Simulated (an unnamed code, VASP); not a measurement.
## NbC: VASP beside the unnamed code

INCAR

```
SYSTEM = NbC
PREC = Accurate ; ENCUT = 520
EDIFF = 1E-8 ; ISMEAR = -1
SIGMA = 0.08 ; LREAL = .False.
LASPH = .True. ; NELM = 120
ALGO = Normal ; ISIF = 2
LWAVE = .False. ; LCHARG = .False.
GGA = PS ; LEFG = .True.
NBANDS = 16 ; GGA_COMPAT = .False.
```

The input KPOINTS:

```
regular mesh
0
Gamma
  14 14 14
  0 0 0
```

POSCAR

```
NbC
1.0
    0.0000000000      2.1560000000      2.2000000000
    2.1560000000      0.0000000000      2.2000000000
    2.1560000000      2.1560000000      0.0000000000
Nb C
1 1
Direct
    0.0000000000      0.0000000000      0.0000000000
    0.5000000000      0.5000000000      0.5000000000
```

Input for the unnamed code:

```yaml
crystal:
  lattice:
    - [0.0, 2.156, 2.2]
    - [2.156, 0.0, 2.2]
    - [2.156, 2.156, 0.0]
  atoms:
    - { symbol: Nb, position: [0.0, 0.0, 0.0] }
    - { symbol: C, position: [0.5, 0.5, 0.5] }
kpoints:
  mp_grid: { grid: [14, 14, 14] }
scf:
  occupations: { method: fermi_dirac, width: 0.08 }
hamiltonian:
  xc: pbesol
  pseudopotentials: { kind: all_electron, datasets: crystal }
output:
  forces: true
  stress: true
  eigenvalues: true
  efg: { contact_densities: true }
```

Change from the starting cell: equal xx and yy strain of -2 %, crystal datasets.

Alike in both runs: task electric field gradients; functional PBEsol; k mesh 14 × 14 × 14; occupations fermi-dirac, width 0.08 eV; no spin polarisation.

|  | VASP | unnamed code |
| --- | --- | --- |
| version | VASP 6.6.1 | unnamed code |
| potentials or method | VASP PAW PBE potentials, release 64 (Nb_sv, C), cutoff 520 eV | all-electron PAW with datasets made for the crystal, scalar-relativistic |

|  | VASP | unnamed code | unnamed code less VASP |
| --- | --- | --- | --- |
| pressure (GPa) | 27.6 | 28.0 | +0.43 |
| traceless stress, the component that is largest in VASP (GPa) | -10.62 | -10.61 | +0.001 |
| size of Vzz on the site where it differs most (V/Å²) | 41.1 | 41.7 | +0.62 |

VASP's potentials were made for PBE, not for PBEsol. The unnamed code ran all-electron here, and VASP with PAW potentials.

Time and hardware:

|  | VASP | unnamed code |
| --- | --- | --- |
| wall time | not given | 12 s |
| run on | 1 core | 1 thread |
| processor | Intel Xeon 8259CL | Intel Xeon 6975P-C (Granite Rapids) |
| launch command | `mpirun -np 1 vasp_std > vasp.out` | `dft run input.yaml --threads 1 --pin off --max-ram 3072MiB --backend cpu --events-out ev --progress --plain --runs-dir out` |

Each time is that of a single run on a shared host, so it is rough. A run may also have computed things that aren't shown. The unnamed code was a development build. These times show the scale of the cost.
